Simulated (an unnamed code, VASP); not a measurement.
## Si2W in VASP and in the unnamed code

```
W Si
1.0
    -1.61444    1.61444    3.93381
     1.61444   -1.61444    3.93381
     1.61444    1.61444   -3.93381
W Si
1 2
Direct
  0.00000 0.00000 0.00000
  0.33456 0.33456 0.00000
  0.66544 0.66544 0.00000
```

Alike in both runs: functional PBE; k mesh 15 × 15 × 15; occupations fermi-dirac, width 0.05 eV; no spin polarisation.

The unnamed code relaxed the structure, and its values are those at the end. VASP's run is a single point on that final structure, the one shown.

```csv
,VASP,unnamed code
version,VASP 6.6.1,unnamed code
potentials or method,"VASP PAW PBE potentials, release 64 (W_sv, Si)","PAW with the unnamed code's default frozen-core files, scalar-relativistic"
plane-wave cutoff (eV),520,420
valence electrons in the cell,22,22
```

|  | VASP | unnamed code | unnamed code less VASP |
| --- | --- | --- | --- |
| pressure (GPa) | 0.1 | 0.0 | -0.09 |

Neither program's run includes spin-orbit coupling.

Run times:

|  | VASP | unnamed code |
| --- | --- | --- |
| wall time | not given | 22 s |
| run on | 1 core | 2 threads |
| processor | AMD EPYC 9R45 (Zen 5) | Intel Xeon at 2.7 GHz |
| launch command | `mpirun -np 1 vasp_std > vasp.out` | `dft run input.yaml --threads 2 --pin off --max-ram 5120MiB --backend cpu --events-out ev --progress --plain --runs-dir out` |

Each run was timed once on a shared host, so it is rough. The unnamed code's time covers its whole relaxation, of 6 steps. The unnamed code was a development build.
